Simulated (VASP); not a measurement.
# Sc7As (Fm-3m) in VASP: notebook

Runs on Sc7As. Level: PBE. Tasks: single point, relaxation of cell and atoms.

All numbers are computed with VASP 6.6.1; they aren't measurements. Logs are shortened: lines on timing, memory, paths and dates and some standing lists are left out, and cuts for length are marked.

### Step 1. The cell of the first run

The structure is cubic, space group Fm-3m (No. 225). The conventional cell has a = 8.994 Å, b = 8.994 Å, c = 8.994 Å, α = 90.00°, β = 90.00°, γ = 90.00°. Sc (site symmetry m-3m) has 12 Sc at 3.18 Å within 4.2 Å. Within 4.2 Å of Sc (site symmetry mmm) lie 10 Sc at 3.18 Å and 2 As at 3.18 Å. As (site symmetry m-3m) has 12 Sc at 3.18 Å within 4.2 Å.

### Step 2. Single point, PBE

Input file INCAR:

```
ALGO = Normal ; EDIFF = 1E-7
ENCUT = 520 ; GGA = PE
ISIF = 2 ; ISMEAR = 0
LASPH = True ; LCHARG = True
LELF = True ; LREAL = False
LVHAR = True ; LWAVE = False
NBANDS = 51 ; NELM = 80
PREC = Accurate ; SIGMA = 0.2
```

Input file KPOINTS:

```
k-points
0
Gamma
  3 3 3
```

Input file POSCAR:

```
Sc7As
1.0
    0.0000000000      4.4971101875      4.4971101875
    4.4971101875      0.0000000000      4.4971101875
    4.4971101875      4.4971101875      0.0000000000
Sc As
7 1
Direct
    0.5000000000      0.5000000000      0.5000000000
    0.5000000000      0.0000000000      0.0000000000
    0.0000000000      0.5000000000      0.0000000000
    0.0000000000      0.0000000000      0.5000000000
    0.0000000000      0.5000000000      0.5000000000
    0.5000000000      0.5000000000      0.0000000000
    0.5000000000      0.0000000000      0.5000000000
    0.0000000000      0.0000000000      0.0000000000
```

Potentials or basis: VASP PAW PBE potentials, release 64 (Sc_sv, As).

Command:

```
$ cat potpaw_PBE.64/Sc_sv/POTCAR potpaw_PBE.64/As/POTCAR > POTCAR
$ mpirun -np 1 vasp_std > vasp.out
```

OUTCAR:

```text
EDIFF = 1E-7
   ENCUT = 520
   GGA = PE
   ISIF = 2
   ISMEAR = 0
   LASPH = True
   LREAL = False
   NELM = 80
   PREC = Accurate

 ion  position               nearest neighbor table
   1  0.500  0.500  0.500-   5 3.18   6 3.18   7 3.18   2 3.18   3 3.18   6 3.18   2 3.18   4 3.18
                             7 3.18   3 3.18   4 3.18   5 3.18
   2  0.500  0.000  0.000-   6 3.18   7 3.18   1 3.18   4 3.18   7 3.18   1 3.18   3 3.18   6 3.18
                             3 3.18   4 3.18
   3  0.000  0.500  0.000-   5 3.18   6 3.18   1 3.18   4 3.18   5 3.18   2 3.18   4 3.18   1 3.18
                             2 3.18   6 3.18
   4  0.000  0.000  0.500-   5 3.18   7 3.18   2 3.18   3 3.18   1 3.18   3 3.18   5 3.18   1 3.18
                             2 3.18   7 3.18
   5  0.000  0.500  0.500-   1 3.18   3 3.18   4 3.18   3 3.18   6 3.18   4 3.18   7 3.18   1 3.18
                             6 3.18   7 3.18
   6  0.500  0.500  0.000-   1 3.18   2 3.18   3 3.18   1 3.18   5 3.18   7 3.18   2 3.18   7 3.18
                             3 3.18   5 3.18
   7  0.500  0.000  0.500-   1 3.18   2 3.18   4 3.18   2 3.18   6 3.18   1 3.18   5 3.18   6 3.18
                             4 3.18   5 3.18
   8  0.000  0.000  0.000-

  LATTYP: Found a face centered cubic cell.
 ALAT       =     8.9942203750

  Lattice vectors:

 A1 = (   0.0000000000,   4.4971101875,   4.4971101875)
 A2 = (   4.4971101875,   0.0000000000,   4.4971101875)
 A3 = (   4.4971101875,   4.4971101875,   0.0000000000)

Analysis of symmetry for initial positions (statically):
=====================================================================
 Subroutine PRICEL returns:
 Original cell was already a primitive cell.

 Routine SETGRP: Setting up the symmetry group for a
 face centered cubic supercell.

 Subroutine GETGRP returns: Found 48 space group operations
 (whereof 48 operations were pure point group operations)
 out of a pool of 48 trial point group operations.

The static configuration has the point symmetry O_h .

Analysis of symmetry for dynamics (positions and initial velocities):
=====================================================================
 Subroutine PRICEL returns:
 Original cell was already a primitive cell.

 Routine SETGRP: Setting up the symmetry group for a
 face centered cubic supercell.

 Subroutine GETGRP returns: Found 48 space group operations
 (whereof 48 operations were pure point group operations)
 out of a pool of 48 trial point group operations.

The dynamic configuration has the point symmetry O_h .

 Subroutine INISYM returns: Found 48 space group operations
 (whereof 48 operations are pure point group operations),
 and found     1 'primitive' translations

----------------------------------------------------------------------------------------

                                     Primitive cell

  volume of cell :     181.8991

  direct lattice vectors                    reciprocal lattice vectors
     0.000000000  4.497110187  4.497110187    -0.111182510  0.111182510  0.111182510
     4.497110187  0.000000000  4.497110187     0.111182510 -0.111182510  0.111182510
     4.497110187  4.497110187  0.000000000     0.111182510  0.111182510 -0.111182510

  length of vectors
     6.359874219  6.359874219  6.359874219     0.192573757  0.192573757  0.192573757

  position of ions in fractional coordinates (direct lattice)
     0.500000000  0.500000000  0.500000000
     0.500000000  0.000000000  0.000000000
     0.000000000  0.500000000  0.000000000
     0.000000000  0.000000000  0.500000000
     0.000000000  0.500000000  0.500000000
     0.500000000  0.500000000  0.000000000
     0.500000000  0.000000000  0.500000000
     0.000000000  0.000000000  0.000000000

  ion indices of the primitive-cell ions
   primitive index   ion index
                 1           1
                 2           2
                 3           3
                 4           4
                 5           5
                 6           6
                 7           7
                 8           8

----------------------------------------------------------------------------------------

 KPOINTS: k-points

Automatic generation of k-mesh.
 Grid dimensions read from file:
 generate k-points for:    3    3    3

 Generating k-lattice:

  Cartesian coordinates                     Fractional coordinates (reciprocal lattice)
    -0.037060837  0.037060837  0.037060837     0.333333333  0.000000000  0.000000000
     0.037060837 -0.037060837  0.037060837     0.000000000  0.333333333  0.000000000
     0.037060837  0.037060837 -0.037060837     0.000000000  0.000000000  0.333333333

  Length of vectors
     0.064191252  0.064191252  0.064191252

  Shift w.r.t. Gamma in fractional coordinates (k-lattice)
     0.000000000  0.000000000  0.000000000

 Subroutine IBZKPT returns following result:
 ===========================================

 Found      4 irreducible k-points:

 Following reciprocal coordinates:
            Coordinates               Weight
  0.000000  0.000000  0.000000      1.000000
  0.333333  0.000000  0.000000      8.000000
  0.333333  0.333333  0.000000      6.000000
 -0.333333  0.333333  0.000000     12.000000
   k-points           NKPTS =      4   k-points in BZ     NKDIM =      4   number of bands    NBANDS=     51
   number of dos      NEDOS =    301   number of ions     NIONS =      8
   total plane-waves  NPLWV = 110592
   dimension x,y,z NGX =    48 NGY =   48 NGZ =   48
   dimension x,y,z NGXF=    96 NGYF=   96 NGZF=   96
   ions per type =               7   1
   NGX,Y,Z   is equivalent  to a cutoff of  12.55, 12.55, 12.55 a.u.
   NGXF,Y,Z  is equivalent  to a cutoff of  25.09, 25.09, 25.09 a.u.
 SYSTEM =  unknown system
   PREC   = accura    normal or accurate (medium, high low for compatibility)
   ISTART =      0    job   : 0-new  1-cont  2-samecut
   ICHARG =      2    charge: 1-file 2-atom 10-const
   ISPIN  =      1    spin polarized calculation?
   LNONCOLLINEAR =      F non collinear calculations
   LSORBIT =      F    spin-orbit coupling
   LASPH  =      T    aspherical Exc in radial PAW
   ENCUT  =  520.0 eV  38.22 Ry    6.18 a.u.  11.83 11.83 11.83*2*pi/ulx,y,z
   NELM   =     80;   NELMIN=  2; NELMDL= -5     # of ELM steps
   EDIFF  = 0.1E-06   stopping-criterion for ELM
   LREAL  =      F    real-space projection
   EDIFFG = 0.1E-05   stopping-criterion for IOM
   NSW    =      0    number of steps for IOM
   IBRION =     -1    ionic relax: 0-MD 1-quasi-New 2-CG
   NFREE  =      0    steps in history (QN), initial steepest desc. (CG)
   ISIF   =      2    stress and relaxation
   ISYM   =      2    0-nonsym 1-usesym 2-fastsym
   POTIM  = 0.5000    time-step for ionic-motion
   TEBEG  =    0.0;   TEEND  =   0.0 temperature during run
   PSTRESS=    0.0 pullay stress
   NELECT =      82.0000    total number of electrons
   NUPDOWN=      -1.0000    fix difference up-down
   EMIN   =  10.00;   EMAX   =-10.00  energy-range for DOS
   EFERMI =   0.00;   METHOD = LEGACY
   ISMEAR =     0;   SIGMA  =   0.20  broadening in eV -4-tet -1-fermi 0-gaus
   EFERMI_NEDOS =   21; number of points for ismear=-14 and -15
   IALGO  =     38    algorithm
   IMIX   =      4    mixing-type and parameters
     AMIX     =   0.40;   BMIX     =  1.00
     AMIX_MAG =   1.60;   BMIX_MAG =  1.00
  volume/ion in A,a.u.               =      22.74       153.44
  Fermi-wavevector in a.u.,A,eV,Ry     =   1.255266  2.372110 21.438616  1.575694
  Thomas-Fermi vector in A             =   2.389031
   LORBIT       =      0    0 simple, 1 ext, 2 COOP (PROOUT), +10 PAW based schemes
   GGA     = PE    functional components
   LHFCALC =     F    Hartree Fock is set to
   AEXX    =    0.0000 exact exchange contribution
   IVDW    =     0    specifies the selected vdW correction
   LEPSILON=     F    determine dielectric tensor
   LRPA    =     F    only Hartree local field effects (RPA)
 non-spin polarized calculation
 Gauss-broadening in eV      SIGMA  =   0.20
  energy-cutoff  :      520.00
  volume of cell :      181.90
 maximum number of plane-waves:      4926
   NGX = 23   NGY = 23   NGZ = 23

 number of electron      82.0000016 magnetization

 Free energy of the ion-electron system (eV)
  ---------------------------------------------------
  ext. energy  EPLUGINS =         0.00000000
  ---------------------------------------------------
  free energy    TOTEN  =       -49.85898253 eV

  energy without entropy =      -49.63025228  energy(sigma->0) =      -49.74461741

 E-fermi :   4.4783     XC(G=0): -10.1559

 val. band max:        4.3358986417   @ k =   0.3333   0.0000   0.0000
 cond. band min:       4.5294051825   @ k =  -0.3333   0.3333   0.0000
 fundamental gap:      0.1935065408
 Fermi energy:         4.4783128873

 k-point     1 :       0.0000    0.0000    0.0000
  band No.  band energies     occupation
      1     -44.9842      2.00000
      2     -44.9236      2.00000
      3     -44.9236      2.00000
      4     -44.9236      2.00000
      5     -44.8967      2.00000
      6     -44.8967      2.00000
[... 43 lines left out ...]
     50       5.8896      0.00000
     51       5.9504      0.00000

 k-point     2 :       0.3333    0.0000    0.0000
  band No.  band energies     occupation
      1     -44.9685      2.00000
      2     -44.9380      2.00000
      3     -44.9169      2.00000
      4     -44.9169      2.00000
      5     -44.9035      2.00000
      6     -44.9035      2.00000
[... 43 lines left out ...]
     50       6.0093      0.00000
     51       6.1690      0.00000

 k-point     3 :       0.3333    0.3333    0.0000
  band No.  band energies     occupation
      1     -44.9640      2.00000
      2     -44.9239      2.00000
      3     -44.9238      2.00000
      4     -44.9238      2.00000
      5     -44.9148      2.00000
      6     -44.8965      2.00000
[... 43 lines left out ...]
     50       6.0560      0.00000
     51       6.2943      0.00000

 k-point     4 :      -0.3333    0.3333    0.0000
  band No.  band energies     occupation
      1     -44.9483      2.00000
      2     -44.9447      2.00000
      3     -44.9252      2.00000
      4     -44.9171      2.00000
      5     -44.9078      2.00000
      6     -44.9033      2.00000
[... 43 lines left out ...]
     50       5.9065      0.00000
     51       6.1479      0.00000

------------------------ aborting loop because EDIFF is reached ----------------------------------------

  FORCE on cell =-STRESS in cart. coord.  units (eV):
  Direction    XX          YY          ZZ          XY          YZ          ZX
  --------------------------------------------------------------------------------------
  -------------------------------------------------------------------------------------
  Total       -0.2118751     -0.2118751     -0.2118751      0.0000000      0.0000000     -0.0000000
  in kB       -1.8662075     -1.8662075     -1.8662075      0.0000000      0.0000000     -0.0000000
  external PRESSURE =      -1.8662075 kB  Pullay stress =       0.0000000 kB

 VOLUME and BASIS-vectors are now :
 -----------------------------------------------------------------------------
  energy-cutoff  :      520.00
  volume of cell :      181.90
      direct lattice vectors                 reciprocal lattice vectors
     0.000000000  4.497110187  4.497110187    -0.111182510  0.111182510  0.111182510
     4.497110187  0.000000000  4.497110187     0.111182510 -0.111182510  0.111182510
     4.497110187  4.497110187  0.000000000     0.111182510  0.111182510 -0.111182510

 POSITION                                       TOTAL-FORCE (eV/Angst)
 -----------------------------------------------------------------------------------
      4.49711      4.49711      4.49711         0.000000      0.000000     -0.000000
      0.00000      2.24856      2.24856         0.000000      0.000000      0.000000
      2.24856      0.00000      2.24856         0.000000      0.000000     -0.000000
      2.24856      2.24856      0.00000         0.000000     -0.000000      0.000000
      4.49711      2.24856      2.24856         0.000000      0.000000     -0.000000
      2.24856      2.24856      4.49711        -0.000000      0.000000      0.000000
      2.24856      4.49711      2.24856        -0.000000     -0.000000     -0.000000
      0.00000      0.00000      0.00000         0.000000      0.000000     -0.000000
 -----------------------------------------------------------------------------------
    total drift:                                0.000000      0.000000      0.000000

  FREE ENERGIE OF THE ION-ELECTRON SYSTEM (eV)
  ---------------------------------------------------
  free  energy   TOTEN  =       -49.8589825334 eV

  energy  without entropy=      -49.6302522799  energy(sigma->0) =      -49.74461741
```

Wall time 35 s (1 thread of Intel Xeon 6975P-C (Granite Rapids), shared host); peak memory 0.31 GiB.

What came out:

```yaml
Free_energy: -49.8590 eV
Pressure: -0.2 GPa
Band_gap_on_the_k_mesh: zero (bands 41 and 42 overlap by 0.66 eV)
```

Caveat: the k points lie up to 0.40 Å⁻¹ apart, too coarse for converged energies and pressures of a metal.

### Step 3. Single point, PBE

This run uses another cell than the first one, of 22.60 Å³/atom.

Input file INCAR:

```
SYSTEM = Sc7As
PREC     = Accurate       ! precision mode
ENCUT    = 520            ! plane-wave cutoff, eV
EDIFF    = 1E-6           ! SCF threshold, eV
ISMEAR   = 0              ! smearing method
SIGMA    = 0.1            ! smearing width, eV
LREAL    = .False.        ! projectors in reciprocal space
LASPH    = .True.         ! aspherical terms in the spheres
NELM     = 60             ! most SCF steps
ALGO     = Fast           ! electronic algorithm
ISIF     = 2              ! what is computed and relaxed
LWAVE    = .False.        ! write WAVECAR
LCHARG   = .False.        ! write CHGCAR
GGA      = PE             ! functional
NBANDS   = 51             ! bands
```

Input file KPOINTS:

```
Automatic mesh
0
Gamma
  6 6 6
  0 0 0
```

Edit POSCAR of step 2 so:

```diff
@@ -2,5 +2,5 @@
 1.0
-    0.0000000000      4.4971101875      4.4971101875
-    4.4971101875      0.0000000000      4.4971101875
-    4.4971101875      4.4971101875      0.0000000000
+    0.0000000000      4.4882048847      4.4882048847
+    4.4882048847      0.0000000000      4.4882048847
+    4.4882048847      4.4882048847      0.0000000000
 Sc As
```

Potentials or basis: VASP PAW PBE potentials, release 64 (Sc_sv, As).

Command:

```
$ cat potpaw_PBE.64/Sc_sv/POTCAR potpaw_PBE.64/As/POTCAR > POTCAR
$ mpirun -np 1 vasp_std > vasp.out
```

It took 2.7 min on 1 thread of Intel Xeon 6975P-C (Granite Rapids), shared host; peak memory 0.39 GiB.

Results (log left out):

```yaml
Free_energy: -49.7506 eV
Pressure: 0.1 GPa
Band_gap_on_the_k_mesh: zero (bands 41 and 42 overlap by 0.76 eV)
```

Levels at points of the mesh, in eV from the Fermi level:
| k point | band 37 | band 38 | band 39 | band 40 | band 41 | band 42 | band 43 | band 44 | band 45 | band 46 |
| --- | --- | --- | --- | --- | --- | --- | --- | --- | --- | --- |
| (0.00, 0.00, 0.00) | -1.85 | -1.56 | -1.56 | -0.64 | -0.64 | -0.64 | 0.24 | 1.25 | 1.32 | 1.34 |
| (0.50, 0.00, 0.00) | -1.04 | -0.79 | -0.79 | -0.52 | 0.04 | 0.04 | 0.20 | 0.20 | 0.20 | 0.50 |
| (0.50, 0.50, 0.00) | -0.67 | -0.55 | -0.53 | 0.06 | 0.12 | 0.12 | 0.15 | 0.34 | 0.45 | 0.45 |

(Continued in part 2 of 2.)

The gap in the log of VASP goes by the Fermi energy; the results here count the filled bands.